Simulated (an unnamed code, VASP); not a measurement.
**Pt: VASP beside the unnamed code**

```
CELL_PARAMETERS angstrom
0.00000 1.95315 1.95315
1.95315 0.00000 1.95315
1.95315 1.95315 0.00000
ATOMIC_POSITIONS crystal
Pt 0.00000 0.00000 0.00000
```

Alike in both runs: functional revPBE; dispersion D3(BJ); k mesh 18 × 18 × 18; occupations gaussian, width 0.1 eV; no spin polarisation.

The unnamed code relaxed the structure, and its values are those at the end. VASP's run is a single point on that final structure, the one shown.

```csv
,VASP,unnamed code
version,VASP 6.6.1,unnamed code
potentials or method,"VASP PAW PBE potentials, release 64 (Pt)","scalar-relativistic, plane waves, PAW"
plane-wave cutoff (eV),500,420
valence electrons in the cell,10,18
```

|  | VASP | unnamed code | unnamed code less VASP |
| --- | --- | --- | --- |
| gap on the k mesh at the Fermi level (eV) | none | none | - |
| pressure (GPa) | -0.5 | 0.0 | +0.55 |

VASP's potentials were made for PBE, not for revPBE. A gap of «none» marks a metal or a gap that the smearing closes. VASP's potentials hold 10 valence electrons a cell and the unnamed code's 18, so a difference there can come from the potentials and not from the codes.

Spin-orbit coupling is off throughout.

Cost of the runs:

|  | VASP | unnamed code |
| --- | --- | --- |
| wall time | not given | 3.8 s |
| run on | 1 core | 4 threads |
| processor | Intel Xeon 8481C | Arm Neoverse V1 |
| launch command | `mpirun -np 1 vasp_std > vasp.out` | `dft run input.yaml --threads 4 --pin off --max-ram 10240MiB --backend cpu --events-out ev --progress --plain --runs-dir out` |

Each time is that of a single run on a host shared with other jobs, which can slow it. The unnamed code's time covers its whole relaxation, of 5 steps. The unnamed code was a development build.
